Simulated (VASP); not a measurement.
## Hg: single point with BLYP

Hg:

```
Hg
1.0
     6.09387    0.00000    0.00000
    -3.04693    5.27745    0.00000
     0.00000    0.00000    9.36569
Hg
2
Direct
  0.33333 0.66667 0.25000
  0.66667 0.33333 0.75000
```

```
Program             : VASP 6.6.1
Task                : single point
Functional          : BLYP
Potentials or basis : VASP PAW PBE potentials, release 64 (Hg)
Cutoff              : 520 eV
k mesh              : 11 × 11 × 6
Occupations         : fermi-dirac, width 0.1 eV
Spin                : no spin polarisation
```

```
Pressure               : 0.0 GPa
Band gap on the k mesh : 4.78 eV (least direct gap 4.82 eV)
```

Levels at points of the mesh, in eV from the valence-band top:
```csv
k point,band 8,band 9,band 10,band 11,band 12,band 13,band 14,band 15,band 16,band 17
"(0.00, 0.00, 0.00)",-3.04,-3.03,-3.03,-0.33,-0.04,4.78,6.47,6.47,6.79,6.79
"(0.00, 0.00, 0.50)",-3.03,-3.03,-3.03,-0.20,-0.20,5.51,5.51,6.63,6.63,6.63
```

Wall time 5.2 min on 1 thread of Intel(R) Xeon(R) Platinum 8488C (Sapphire Rapids), on a shared host, peak memory 0.6 GiB.

Caveat: the nearest neighbours stand farther apart than a usual bond; the PAW data sets were made with another functional, which shifts forces and pressure a little; spin-orbit coupling is left out, which moves the levels of the heavy elements. A k mesh can miss the band edges.
